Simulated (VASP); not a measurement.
Here is a VASP 6.6.1 calculation.

POSCAR

```
Ba2SO
1.0
    4.2930151437      0.0000000000      0.0000000000
    0.0000000000      4.2930151437      0.0000000000
    0.0000000000      0.0000000000      6.0775336384
O Ba S
1 2 1
Direct
    0.0000000000      0.0000000000      0.0000000000
    0.0000000000      0.0000000000      0.5000000000
    0.5000000000      0.5000000000      0.0000000000
    0.5000000000      0.5000000000      0.5000000000
```

Contents of INCAR.step1:

```
  PREC = Accurate
  ENCUT = 520
  EDIFF = 1E-5
  ISMEAR = 0
  SIGMA = 0.01
  LREAL = False
  LASPH = True
  NELM = 100
  ALGO = Normal
  ISIF = 2
  LWAVE = True
  NBANDS = 24
  GGA = PE
  KPAR = 2
```

The input INCAR.step2:

```
  PREC = Accurate
  ENCUT = 520
  EDIFF = 1E-7
  ISMEAR = 0
  SIGMA = 0.01
  LREAL = False
  LASPH = True
  NELM = 100
  ALGO = Normal
  ISIF = 2
  LWAVE = False
  LCHARG = True
  GGA = PE
  LHFCALC = True
  HFSCREEN = 0.2079
  PRECFOCK = Normal
  LVHAR = True
  NBANDS = 24
  ISTART = 1
  KPAR = 2
```

Contents of KPOINTS:

```
regular mesh
0
Gamma
  4 4 4
```

Potentials or basis: VASP PAW PBE potentials, release 64 (O, Ba_sv, S).

Launch:

```sh
$ cat potpaw_PBE.64/O/POTCAR potpaw_PBE.64/Ba_sv/POTCAR potpaw_PBE.64/S/POTCAR > POTCAR
$ cp INCAR.step1 INCAR
$ mpirun -np 2 vasp_std > vasp.out
$ cp INCAR.step2 INCAR
$ mpirun -np 2 vasp_std > vasp.out
```

Task: What does it give for the pressure?

Result: 0.4 GPa.

Task: What does it give for the band gap on the k mesh?

Result: 2.68 eV.

Caveat: the PAW data sets were made with another functional, which shifts forces and pressure a little; spin-orbit coupling is left out, which moves the levels of the heavy elements. A k mesh can miss the band edges.

Time and hardware: the HSE06 single point behind this (4 atoms in its input) took 21 min of wall time on 2 MPI ranks of Intel Xeon 6975P-C (Granite Rapids). The host was shared with other jobs.
